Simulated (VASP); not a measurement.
Here is a VASP 6.6.1 calculation.

Contents of INCAR:

```
SYSTEM = Si2NiPt
  PREC = Accurate
  ENCUT = 520
  EDIFF = 1E-6
  ISMEAR = 0
  SIGMA = 0.1
  LREAL = .False.
  LASPH = .True.
  NELM = 80
  ALGO = Normal
  ISIF = 2
  LWAVE = .False.
  LCHARG = .False.
  GGA = PE
  NBANDS = 22
```

Contents of KPOINTS:

```
Automatic mesh
0
Gamma
  14 14 10
  0 0 0
```

POSCAR

```
Si2NiPt
1.0
    3.3084777967      0.0000000000      0.0000000000
    0.0000000000      3.3084777967      0.0000000000
    0.0000000000      0.0000000000      4.8846869235
Si Ni Pt
2 1 1
Direct
    0.5000000000      0.5000000000      0.8502560018
    0.0000000000      0.0000000000      0.1645758067
    0.5000000000      0.5000000000      0.3245628961
    0.0000000000      0.0000000000      0.6606052954
```

Potentials or basis: VASP PAW PBE potentials, release 64 (Si, Ni, Pt).

Run with:

```console
$ cat potpaw_PBE.64/Si/POTCAR potpaw_PBE.64/Ni/POTCAR potpaw_PBE.64/Pt/POTCAR > POTCAR
$ mpirun -np 1 vasp_std > vasp.out
```

**Question.** Predict the pressure.

**Answer.** 0.0 GPa.

**Question.** What does it give for the largest force?

**Answer.** 0.011 eV/Å.

Stress tensor (GPa, compression positive):
```
-0.07  0.00  0.00
 0.00 -0.07  0.00
 0.00  0.00  0.06
```

Caveat: spin-orbit coupling is left out, which moves the levels of the heavy elements. Spin polarisation is off, so any magnetic state and its effect on volume and gap are missing.

Cost: the PBE single point behind this (4 atoms in its input) needed 3.5 min of wall time on one MPI rank of Intel Xeon 8481C. The host was shared with other jobs, which can slow a run.
